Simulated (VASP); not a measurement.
Here is a VASP 6.6.1 calculation.

File INCAR:

```
ALGO = Normal
EDIFF = 1E-6
ENCUT = 600
GGA = PE
GGA_COMPAT = F
ISIF = 2
ISMEAR = 0
LASPH = T
LCHARG = F
LREAL = F
LWAVE = F
NBANDS = 26
NELM = 120
PREC = Accurate
SIGMA = 0.15
```

Contents of KPOINTS:

```
k-points
0
Gamma
  5 5 3
```

POSCAR

```
Ga2PN
1.0
    3.5594740627      0.0000000000      0.0000000000
   -1.7797370313      3.0825949624      0.0000000000
    0.0000000000      0.0000000000      5.8886825912
Ga P N
2 1 1
Direct
    0.3333333333      0.6666666667      0.8354999567
    0.0000000000      0.0000000000      0.4054589123
    0.0000000000      0.0000000000      0.0019015214
    0.3333333333      0.6666666667      0.5001396097
```

Potentials or basis: VASP PAW PBE potentials, release 64 (Ga_d, P, N).

Command:

```console
$ cat potpaw_PBE.64/Ga_d/POTCAR potpaw_PBE.64/P/POTCAR potpaw_PBE.64/N/POTCAR > POTCAR
$ mpirun -np 1 vasp_std > vasp.out
```

Q: Estimate the pressure.

A: -0.1 GPa.

Q: Estimate the band gap on the k mesh.

A: Zero (filled and empty bands touch).

Q: Predict the largest force.

A: 0.056 eV/Å.

Forces in eV/Å, atoms in the order of the input:
```
Ga   0.000  0.000  0.056
Ga   0.000  0.000 -0.005
P    0.000  0.000 -0.029
N    0.000  0.000 -0.022
```

Caveat: the k points lie up to 0.41 Å⁻¹ apart; semilocal functionals underestimate gaps, and a narrow one can read as zero.

Timing: the PBE single point behind this (4 atoms in its input) needed 20 s of wall time on one MPI rank of Intel Xeon 8481C. The host was shared, so the time is rough.
